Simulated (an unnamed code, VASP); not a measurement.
Mo2H3 in VASP and in the unnamed code

File INCAR:

```
SYSTEM = Mo2H3
ALGO = Normal ; EDIFF = 1E-7
ENCUT = 520 ; GGA = PE
ISIF = 2 ; ISMEAR = 0
LASPH = .True. ; LCHARG = .False.
LREAL = .False. ; LWAVE = .False.
NBANDS = 24 ; NELM = 100
PREC = Accurate ; SIGMA = 0.1
```

Contents of KPOINTS:

```
k-points
0
Gamma
  6 6 4
  0 0 0
```

File POSCAR:

```
Mo2H3
1.0
    3.3253323900      0.0000000000      0.0000000000
   -1.6626661900      2.8798223200      0.0000000000
    0.0000000000      0.0000000000      5.2857139400
H Mo
3 2
Direct
    0.6666666700      0.3333333300      0.3538852000
    0.3333333300      0.6666666700      0.6461148000
    0.0000000000      0.0000000000      0.0000000000
    0.6666666700      0.3333333300      0.7505942000
    0.3333333300      0.6666666700      0.2494058000
```

Input for the unnamed code:

```yaml
crystal:
  lattice:
    - [3.32533239, 0.0, 0.0]
    - [-1.66266619, 2.87982232, 0.0]
    - [0.0, 0.0, 5.28571394]
  atoms:
    - { symbol: H, position: [0.66666667, 0.33333333, 0.3538852] }
    - { symbol: H, position: [0.33333333, 0.66666667, 0.6461148] }
    - { symbol: H, position: [0.0, 0.0, 0.0] }
    - { symbol: Mo, position: [0.66666667, 0.33333333, 0.7505942] }
    - { symbol: Mo, position: [0.33333333, 0.66666667, 0.2494058] }
basis:
  ecutwfc: 420
kpoints:
  mp_grid: { grid: [6, 6, 4] }
hamiltonian:
  xc: pbe
scf:
  occupations: { method: gaussian, width: 0.1 }
  lower_state_search: "off"
output:
  forces: true
  stress: true
  eigenvalues: true
```

Change from the starting cell: species swapped into the Dy2O3 type (P-3m1, No. 164).

Alike in both runs: task single point; functional PBE; k mesh 6 × 6 × 4; occupations gaussian, width 0.1 eV; no spin polarisation.

|  | VASP | unnamed code |
| --- | --- | --- |
| version | VASP 6.6.1 | unnamed code |
| potentials or method | VASP PAW PBE potentials, release 64 (H, Mo_sv), cutoff 520 eV | scalar-relativistic, plane waves, PAW |
| valence electrons in the cell | 31 | 31 |

The unnamed code gave:

```
gap on the k mesh at the Fermi level (eV) : none
rms of the force components (eV/Å)        : 0.162
```

Task: Estimate VASP's values.

Result: gap on the k mesh at the Fermi level (eV): none; rms of the force components (eV/Å): 0.163.

Atom by atom the forces differ by 0.001 eV/Å (rms over components). A gap of «none» marks a metal or a gap that the smearing closes.

The k mesh is coarse, so the values compare programs but aren't converged.

Cost of the runs:

|  | VASP | unnamed code |
| --- | --- | --- |
| wall time | not given | 1.6 s |
| run on | 1 core | 1 thread |
| processor | AMD EPYC 9R45 (Zen 5) | Intel Xeon Platinum 8259CL (Skylake/Cascade Lake) |
| launch command | `mpirun -np 1 vasp_std > vasp.out` | `dft run input.yaml --threads 1 --pin off --max-ram 2560MiB --backend cpu --events-out ev --progress --plain --runs-dir out` |

Each time is that of a single run on a shared host, so it is rough. A run may also have computed things that aren't shown. The unnamed code was a development build. These times show the scale of the cost.
